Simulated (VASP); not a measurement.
A run of VASP 6.6.1 is set up as follows.

INCAR

```
SYSTEM = CsPbBr3
ALGO = Normal
EDIFF = 1E-6
ENCUT = 520
GGA = PE
ISIF = 2
ISMEAR = 0
LASPH = .TRUE.
LCHARG = .TRUE.
LELF = .TRUE.
LREAL = .FALSE.
LVHAR = .TRUE.
LWAVE = .FALSE.
NBANDS = 30
NELM = 100
PREC = Accurate
SIGMA = 0.02
```

File KPOINTS:

```
k-points
0
G
  6 6 6
  0 0 0
```

The input POSCAR:

```
CsPbBr3
1.0
    5.8801806930      0.0000000000      0.0000000000
    0.0000000000      5.8801806930      0.0000000000
    0.0000000000      0.0000000000      5.8801806930
Cs Pb Br
1 1 3
Direct
    0.0000000000      0.0000000000      0.0000000000
    0.5000000000      0.5000000000      0.5000000000
    0.0000000000      0.5000000000      0.5000000000
    0.5000000000      0.0000000000      0.5000000000
    0.5000000000      0.5000000000      0.0000000000
```

Potentials or basis: VASP PAW PBE potentials, release 64 (Cs_sv, Pb_d, Br).

The run is started by

```bash
$ cat potpaw_PBE.64/Cs_sv/POTCAR potpaw_PBE.64/Pb_d/POTCAR potpaw_PBE.64/Br/POTCAR > POTCAR
$ mpirun -np 1 vasp_std > vasp.out
```

**Question.** Predict the pressure.

**Answer.** 1.3 GPa.

**Question.** Predict the band gap on the k mesh.

**Answer.** 1.56 eV.

Caveat: spin-orbit coupling is left out, which moves the levels of the heavy elements. As with any semilocal functional, this PBE gap is likely too small.

Cost: the PBE single point behind this (5 atoms in its input) needed 86 s of wall time on one MPI rank of Intel Xeon 8481C. The host was shared, so the time is rough.
